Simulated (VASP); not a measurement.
# HgTe (I-4m2) in VASP: further runs

HgTe is run at these levels: r2SCAN; tasks: single point.

Program: VASP 6.6.1. These are calculated values, not measurements. Logs are shortened: lines on timing, memory, paths and dates and some standing lists are left out, and cuts for length are marked.

### 1 The cell of the first run

The structure is tetragonal, space group I-4m2 (No. 119). The conventional cell has a = 4.410 Å, b = 4.410 Å, c = 6.833 Å, α = 90.00°, β = 90.00°, γ = 90.00°. Hg (site symmetry -4m2) has 4 Te at 2.79 Å within 3.7 Å. Te (site symmetry -4m2) has 4 Hg at 2.79 Å within 3.7 Å.

### 2 Single point, r2SCAN

POSCAR

```
HgTe
1.0
    0.0000000000      3.1180650000      3.4164098204
    3.1180650000      0.0000000000      3.4164098204
    3.1180650000      3.1180650000      0.0000000000
Hg Te
1 1
Direct
    0.0000000000      0.0000000000      0.0000000000
    0.2500000000      0.2500000000      0.2500000000
```

INCAR.step1

```
PREC = Accurate
ENCUT = 550
ISMEAR = -1
SIGMA = 0.02
LREAL = False
LASPH = True
NELM = 120
NBANDS = 16
GGA = PE
ALGO = Normal
EDIFF = 1E-5
LWAVE = True
LCHARG = False
GGA_COMPAT = False
```

INCAR.step2

```
PREC = Accurate
ENCUT = 550
EDIFF = 1E-6
ISMEAR = -1
SIGMA = 0.02
LREAL = False
LASPH = True
NELM = 120
ALGO = Normal
ISIF = 2
LWAVE = False
LCHARG = True
METAGGA = R2SCAN
LMIXTAU = True
LELF = True
LVHAR = True
NBANDS = 16
ISTART = 1
GGA_COMPAT = False
```

KPOINTS

```
regular mesh
0
Gamma
  6 6 6
```

Potentials or basis: VASP PAW PBE potentials, release 64 (Hg, Te).

On the command line:

```console
cat potpaw_PBE.64/Hg/POTCAR potpaw_PBE.64/Te/POTCAR > POTCAR
cp INCAR.step1 INCAR
mpirun -np 1 vasp_std > vasp.out
cp INCAR.step2 INCAR
mpirun -np 1 vasp_std > vasp.out
```

OUTCAR:

```text
PREC = Accurate
   ENCUT = 550
   EDIFF = 1E-6
   ISMEAR = -1
   LREAL = False
   LASPH = True
   NELM = 120
   ISIF = 2
   METAGGA = R2SCAN
   ISTART = 1

 ion  position               nearest neighbor table
   1  0.000  0.000  0.000-   2 2.79   2 2.79   2 2.79   2 2.79
   2  0.250  0.250  0.250-   1 2.79   1 2.79   1 2.79   1 2.79

  LATTYP: Found a body centered tetragonal cell.
 ALAT       =     4.4096098114
 C/A-ratio  =     1.5495293083

  Lattice vectors:

 A1 = (  -3.1180650000,   0.0000000000,   3.4164098204)
 A2 = (   3.1180650000,   0.0000000000,   3.4164098204)
 A3 = (   0.0000000000,   3.1180650000,  -3.4164098204)

Analysis of symmetry for initial positions (statically):
=====================================================================
 Subroutine PRICEL returns:
 Original cell was already a primitive cell.

 Routine SETGRP: Setting up the symmetry group for a
 body centered tetragonal supercell.

 Subroutine GETGRP returns: Found  8 space group operations
 (whereof  8 operations were pure point group operations)
 out of a pool of 16 trial point group operations.

The static configuration has the point symmetry D_2d.

Analysis of symmetry for dynamics (positions and initial velocities):
=====================================================================
 Subroutine PRICEL returns:
 Original cell was already a primitive cell.

 Routine SETGRP: Setting up the symmetry group for a
 body centered tetragonal supercell.

 Subroutine GETGRP returns: Found  8 space group operations
 (whereof  8 operations were pure point group operations)
 out of a pool of 16 trial point group operations.

The dynamic configuration has the point symmetry D_2d.

 Subroutine INISYM returns: Found  8 space group operations
 (whereof  8 operations are pure point group operations),
 and found     1 'primitive' translations

----------------------------------------------------------------------------------------

                                     Primitive cell

  volume of cell :      66.4309

  direct lattice vectors                    reciprocal lattice vectors
     0.000000000  3.118065000  3.416409820    -0.160355862  0.160355862  0.146352465
     3.118065000  0.000000000  3.416409820     0.160355862 -0.160355862  0.146352465
     3.118065000  3.118065000  0.000000000     0.160355862  0.160355862 -0.146352465

  length of vectors
     4.625384893  4.625384893  4.409609811     0.269901925  0.269901925  0.269901925

  position of ions in fractional coordinates (direct lattice)
     0.000000000  0.000000000  0.000000000
     0.250000000  0.250000000  0.250000000

  ion indices of the primitive-cell ions
   primitive index   ion index
                 1           1
                 2           2

----------------------------------------------------------------------------------------

 KPOINTS: regular mesh

Automatic generation of k-mesh.
 Grid dimensions read from file:
 generate k-points for:    6    6    6

 Generating k-lattice:

  Cartesian coordinates                     Fractional coordinates (reciprocal lattice)
    -0.026725977  0.026725977  0.024392078     0.166666667  0.000000000  0.000000000
     0.026725977 -0.026725977  0.024392078     0.000000000  0.166666667  0.000000000
     0.026725977  0.026725977 -0.024392078     0.000000000  0.000000000  0.166666667

  Length of vectors
     0.044983654  0.044983654  0.044983654

  Shift w.r.t. Gamma in fractional coordinates (k-lattice)
     0.000000000  0.000000000  0.000000000

 Subroutine IBZKPT returns following result:
 ===========================================

 Found     30 irreducible k-points:

 Following reciprocal coordinates:
            Coordinates               Weight
  0.000000  0.000000  0.000000      1.000000
  0.166667  0.000000  0.000000      8.000000
  0.333333  0.000000  0.000000      8.000000
  0.500000  0.000000  0.000000      4.000000
  0.166667  0.166667  0.000000      2.000000
  0.333333  0.166667  0.000000      8.000000
[... 16 lines left out ...]
  0.333333  0.000000  0.333333      4.000000
  0.500000  0.000000  0.333333     16.000000
 [... further k-points ...]
   k-points           NKPTS =     30   k-points in BZ     NKDIM =     30   number of bands    NBANDS=     16
   number of dos      NEDOS =    301   number of ions     NIONS =      2
   total plane-waves  NPLWV =  46656
   dimension x,y,z NGX =    36 NGY =   36 NGZ =   36
   dimension x,y,z NGXF=    72 NGYF=   72 NGZF=   72
   ions per type =               1   1
   NGX,Y,Z   is equivalent  to a cutoff of  12.94, 12.94, 13.57 a.u.
   NGXF,Y,Z  is equivalent  to a cutoff of  25.88, 25.88, 27.14 a.u.
 SYSTEM =  unknown system
   PREC   = accura    normal or accurate (medium, high low for compatibility)
   ISTART =      1    job   : 0-new  1-cont  2-samecut
   ICHARG =      0    charge: 1-file 2-atom 10-const
   ISPIN  =      1    spin polarized calculation?
   LNONCOLLINEAR =      F non collinear calculations
   LSORBIT =      F    spin-orbit coupling
   LASPH  =      T    aspherical Exc in radial PAW
   ENCUT  =  550.0 eV  40.42 Ry    6.36 a.u.   8.84  8.84  8.43*2*pi/ulx,y,z
   NELM   =    120;   NELMIN=  2; NELMDL=  0     # of ELM steps
   EDIFF  = 0.1E-05   stopping-criterion for ELM
   LREAL  =      F    real-space projection
[... 7 lines left out ...]
   TEBEG  =    0.0;   TEEND  =   0.0 temperature during run
   PSTRESS=    0.0 pullay stress
   NELECT =      18.0000    total number of electrons
   NUPDOWN=      -1.0000    fix difference up-down
   EMIN   =  10.00;   EMAX   =-10.00  energy-range for DOS
   EFERMI =   0.00;   METHOD = LEGACY
   ISMEAR =    -1;   SIGMA  =   0.02  broadening in eV -4-tet -1-fermi 0-gaus
   EFERMI_NEDOS =   21; number of points for ismear=-14 and -15
   IALGO  =     38    algorithm
   IMIX   =      4    mixing-type and parameters
     AMIX     =   0.40;   BMIX     =  1.00
     AMIX_MAG =   1.60;   BMIX_MAG =  1.00
  volume/ion in A,a.u.               =      33.22       224.15
  Fermi-wavevector in a.u.,A,eV,Ry     =   1.059357  2.001894 15.268958  1.122237
  Thomas-Fermi vector in A             =   2.194699
   LORBIT       =      0    0 simple, 1 ext, 2 COOP (PROOUT), +10 PAW based schemes
   METAGGA = R2SCAN    functional components
   LHFCALC =     F    Hartree Fock is set to
   AEXX    =    0.0000 exact exchange contribution
   IVDW    =     0    specifies the selected vdW correction
   LEPSILON=     F    determine dielectric tensor
   LRPA    =     F    only Hartree local field effects (RPA)
 non-spin polarized calculation
  energy-cutoff  :      550.00
  volume of cell :       66.43
 maximum number of plane-waves:      1966
   NGX = 17   NGY = 17   NGZ = 17

 number of electron      17.9999998 magnetization

 Free energy of the ion-electron system (eV)
  ---------------------------------------------------
  ext. energy  EPLUGINS =         0.00000000
  ---------------------------------------------------
  free energy    TOTEN  =       -75.09018639 eV

  energy without entropy =      -75.08992965  energy(sigma->0) =      -75.09005802

 E-fermi :   3.1543     XC(G=0):  -9.3998

 val. band max:        3.1543241613   @ k =   0.0000   0.0000   0.0000
 cond. band min:       3.9328421193   @ k =   0.5000   0.0000   0.0000
 fundamental gap:      0.7785179581
 Fermi energy:         3.1543245019

 k-point     1 :       0.0000    0.0000    0.0000
  band No.  band energies     occupation
      1      -9.4684      2.00000
      2      -4.6988      2.00000
      3      -4.6699      2.00000
      4      -4.6699      2.00000
      5      -4.1294      2.00000
      6      -4.0665      2.00000
[... 8 lines left out ...]
     15      12.2880      0.00000
     16      12.6441      0.00000

 k-point     2 :       0.1667    0.0000    0.0000
  band No.  band energies     occupation
      1      -9.3225      2.00000
      2      -4.6658      2.00000
      3      -4.6287      2.00000
      4      -4.6077      2.00000
      5      -4.1238      2.00000
      6      -4.0756      2.00000
[... 8 lines left out ...]
     15      11.8907      0.00000
     16      12.4150      0.00000

 k-point     3 :       0.3333    0.0000    0.0000
  band No.  band energies     occupation
      1      -9.0083      2.00000
      2      -4.5991      2.00000
      3      -4.5523      2.00000
      4      -4.3165      2.00000
      5      -4.0832      2.00000
      6      -4.0823      2.00000
[... 8 lines left out ...]
     15      12.4128      0.00000
     16      12.5797      0.00000

 k-point     4 :       0.5000    0.0000    0.0000
  band No.  band energies     occupation
      1      -8.8392      2.00000
      2      -4.5750      2.00000
      3      -4.5194      2.00000
      4      -4.0887      2.00000
      5      -4.0792      2.00000
      6      -3.7596      2.00000
[... 8 lines left out ...]
     15      13.4294      0.00000
     16      13.8058      0.00000

 k-point     5 :       0.1667    0.1667    0.0000
  band No.  band energies     occupation
      1      -9.2877      2.00000
      2      -4.6671      2.00000
      3      -4.5903      2.00000
      4      -4.5903      2.00000
      5      -4.1571      2.00000
      6      -4.0554      2.00000
[... 8 lines left out ...]
     15      11.6735      0.00000
     16      13.8212      0.00000

 k-point     6 :       0.3333    0.1667    0.0000
  band No.  band energies     occupation
      1      -9.0329      2.00000
      2      -4.5886      2.00000
      3      -4.5076      2.00000
      4      -4.4227      2.00000
      5      -4.1477      2.00000
      6      -4.0540      2.00000
[... 8 lines left out ...]
     15      12.8907      0.00000
     16      13.3787      0.00000

 k-point     7 :       0.5000    0.1667    0.0000
  band No.  band energies     occupation
      1      -8.7997      2.00000
      2      -4.5499      2.00000
      3      -4.4672      2.00000
      4      -4.1307      2.00000
      5      -4.0700      2.00000
      6      -3.8571      2.00000
[... 8 lines left out ...]
     15      13.1185      0.00000
     16      13.6837      0.00000

 k-point     8 :      -0.3333    0.1667    0.0000
  band No.  band energies     occupation
      1      -8.8409      2.00000
      2      -4.5526      2.00000
      3      -4.5008      2.00000
      4      -4.2108      2.00000
      5      -4.1007      2.00000
      6      -3.8946      2.00000
[... 8 lines left out ...]
     15      12.1367      0.00000
     16      14.1181      0.00000

 k-point     9 :      -0.1667    0.1667    0.0000
  band No.  band energies     occupation
      1      -9.1086      2.00000
      2      -4.6164      2.00000
      3      -4.5814      2.00000
      4      -4.4898      2.00000
      5      -4.1028      2.00000
      6      -4.0607      2.00000
[... 8 lines left out ...]
     15      12.1407      0.00000
     16      12.7487      0.00000
[... 172 lines left out ...]
 k-point    19 :       0.5000    0.3333    0.1667
  band No.  band energies     occupation
      1      -8.8140      2.00000
      2      -4.5130      2.00000
      3      -4.4428      2.00000
      4      -4.2289      2.00000
      5      -4.0716      2.00000
      6      -4.0211      2.00000
[... 8 lines left out ...]
     15      13.5684      0.00000
     16      14.6234      0.00000

 k-point    20 :      -0.3333    0.3333    0.1667
  band No.  band energies     occupation
      1      -8.6852      2.00000
      2      -4.4945      2.00000
      3      -4.4038      2.00000
      4      -4.1649      2.00000
      5      -4.0901      2.00000
      6      -3.6130      2.00000
[... 8 lines left out ...]
     15      13.7573      0.00000
     16      14.3928      0.00000

 k-point    21 :      -0.1667    0.3333    0.1667
  band No.  band energies     occupation
      1      -8.7826      2.00000
      2      -4.5107      2.00000
      3      -4.4591      2.00000
      4      -4.3044      2.00000
      5      -4.0800      2.00000
      6      -3.8658      2.00000
[... 8 lines left out ...]
     15      13.9447      0.00000
     16      14.5622      0.00000

 k-point    22 :      -0.3333    0.5000    0.1667
  band No.  band energies     occupation
      1      -8.6475      2.00000
      2      -4.4590      2.00000
      3      -4.3519      2.00000
      4      -4.2032      2.00000
      5      -4.0764      2.00000
      6      -3.5397      2.00000
[... 8 lines left out ...]
     15      14.4621      0.00000
     16      14.6049      0.00000

 k-point    23 :       0.3333    0.0000    0.3333
  band No.  band energies     occupation
      1      -8.8304      2.00000
      2      -4.5400      2.00000
      3      -4.4895      2.00000
      4      -4.3581      2.00000
      5      -4.0689      2.00000
      6      -3.9915      2.00000
[... 8 lines left out ...]
     15      13.1932      0.00000
     16      15.6979      0.00000

 k-point    24 :       0.5000    0.0000    0.3333
  band No.  band energies     occupation
      1      -8.6607      2.00000
      2      -4.4987      2.00000
      3      -4.3906      2.00000
      4      -4.2797      2.00000
      5      -4.0609      2.00000
      6      -3.6735      2.00000
[... 8 lines left out ...]
     15      13.6409      0.00000
     16      15.1542      0.00000

 [... further k-points ...]

------------------------ aborting loop because EDIFF is reached ----------------------------------------

  FORCE on cell =-STRESS in cart. coord.  units (eV):
  Direction    XX          YY          ZZ          XY          YZ          ZX
  --------------------------------------------------------------------------------------
  -------------------------------------------------------------------------------------
  Total        1.5164917      1.5164917      0.8973302      0.0000000      0.0000000     -0.0000000
  in kB       36.5746626     36.5746626     21.6417601      0.0000000      0.0000000     -0.0000000
  external PRESSURE =      31.5970284 kB  Pullay stress =       0.0000000 kB

 VOLUME and BASIS-vectors are now :
 -----------------------------------------------------------------------------
  energy-cutoff  :      550.00
  volume of cell :       66.43
      direct lattice vectors                 reciprocal lattice vectors
     0.000000000  3.118065000  3.416409820    -0.160355862  0.160355862  0.146352465
     3.118065000  0.000000000  3.416409820     0.160355862 -0.160355862  0.146352465
     3.118065000  3.118065000  0.000000000     0.160355862  0.160355862 -0.146352465

 POSITION                                       TOTAL-FORCE (eV/Angst)
 -----------------------------------------------------------------------------------
      0.00000      0.00000      0.00000        -0.000000     -0.000000      0.000000
      1.55903      1.55903      1.70820         0.000000      0.000000      0.000000
 -----------------------------------------------------------------------------------
    total drift:                                0.000000      0.000000     -0.000000

  FREE ENERGIE OF THE ION-ELECTRON SYSTEM (eV)
  ---------------------------------------------------
  free  energy   TOTEN  =       -75.0901863949 eV

  energy  without entropy=      -75.0899296477  energy(sigma->0) =      -75.09005802
```

It took 3.9 min on 1 thread of Intel Xeon (Emerald Rapids), shared host; peak memory 0.22 GiB.

What came out:

* Free energy: -75.0902 eV
* Pressure: 3.2 GPa
* Band gap on the k mesh: zero (filled and empty bands touch)

Stress tensor (GPa, compression positive):
```
3.66 0.00 0.00
0.00 3.66 0.00
0.00 0.00 2.16
```

Caveat: the cell stands under pressure; semilocal functionals underestimate gaps, and a narrow one can read as zero; the PAW data sets were made with another functional, which shifts forces and pressure a little; spin-orbit coupling is left out, which moves the levels of the heavy elements.

### 3 Single point, r2SCAN

POSCAR

```
HgTe
1.0
    0.0000000000      3.3109350000      3.0299745499
    3.3109350000      0.0000000000      3.0299745499
    3.3109350000      3.3109350000      0.0000000000
Hg Te
1 1
Direct
    0.0000000000      0.0000000000      0.0000000000
    0.2500000000      0.2500000000      0.2500000000
```

INCAR.step1

```
SYSTEM = HgTe
PREC     = Accurate       ! precision mode
ENCUT    = 550            ! plane-wave cutoff, eV
ISMEAR   = -1             ! smearing method
SIGMA    = 0.02           ! smearing width, eV
LREAL    = .FALSE.        ! projectors in reciprocal space
LASPH    = .TRUE.         ! aspherical terms in the spheres
NELM     = 120            ! most SCF steps
NBANDS   = 16             ! bands
GGA      = PE             ! functional
ALGO     = Normal         ! electronic algorithm
EDIFF    = 1E-5           ! SCF threshold, eV
LWAVE    = .TRUE.         ! write WAVECAR
LCHARG   = .FALSE.        ! write CHGCAR
GGA_COMPAT= .FALSE.
```

INCAR.step2

```
SYSTEM = HgTe
PREC     = Accurate       ! precision mode
ENCUT    = 550            ! plane-wave cutoff, eV
EDIFF    = 1E-6           ! SCF threshold, eV
ISMEAR   = -1             ! smearing method
SIGMA    = 0.02           ! smearing width, eV
LREAL    = .FALSE.        ! projectors in reciprocal space
LASPH    = .TRUE.         ! aspherical terms in the spheres
NELM     = 120            ! most SCF steps
ALGO     = Normal         ! electronic algorithm
ISIF     = 2              ! what is computed and relaxed
LWAVE    = .FALSE.        ! write WAVECAR
LCHARG   = .FALSE.        ! write CHGCAR
METAGGA  = R2SCAN         ! meta-GGA
LMIXTAU  = .TRUE.       
NBANDS   = 16             ! bands
ISTART   = 1            
GGA_COMPAT= .FALSE.
```

KPOINTS

```
Automatic mesh
0
G
  6 6 6
  0 0 0
```

Potentials or basis: VASP PAW PBE potentials, release 64 (Hg, Te).

On the command line:

```console
cat potpaw_PBE.64/Hg/POTCAR potpaw_PBE.64/Te/POTCAR > POTCAR
cp INCAR.step1 INCAR
mpirun -np 1 vasp_std > vasp.out
cp INCAR.step2 INCAR
mpirun -np 1 vasp_std > vasp.out
```

Wall time 72 s (1 thread of Intel Xeon 8481C, shared host); peak memory 0.23 GiB.

It converged, with:

| Item | Value |
| --- | --- |
| Free energy | -75.0962 eV |
| Pressure | 3.2 GPa |
| Band gap on the k mesh | 0.27 eV |

Stress tensor (GPa, compression positive):
```
2.87 0.00 0.00
0.00 2.87 0.00
0.00 0.00 3.73
```

Levels at points of the mesh, in eV from the valence-band top:
```csv
k point,band 7,band 8,band 9,band 10,band 11,band 12
"(0.00, 0.00, 0.00)",-0.28,0.00,0.00,0.27,4.68,4.70
"(0.50, 0.00, 0.00)",-5.62,-1.14,-0.75,1.01,5.23,5.79
"(0.50, 0.50, 0.00)",-5.26,-2.55,-2.55,1.73,2.55,9.27
"(0.50, 0.00, 0.50)",-5.68,-2.28,-2.05,2.43,2.96,8.63
```

Caveat: the cell stands under pressure; the PAW data sets were made with another functional, which shifts forces and pressure a little; spin-orbit coupling is left out, which moves the levels of the heavy elements.

The gap in the log of VASP goes by the Fermi energy; the results here count the filled bands.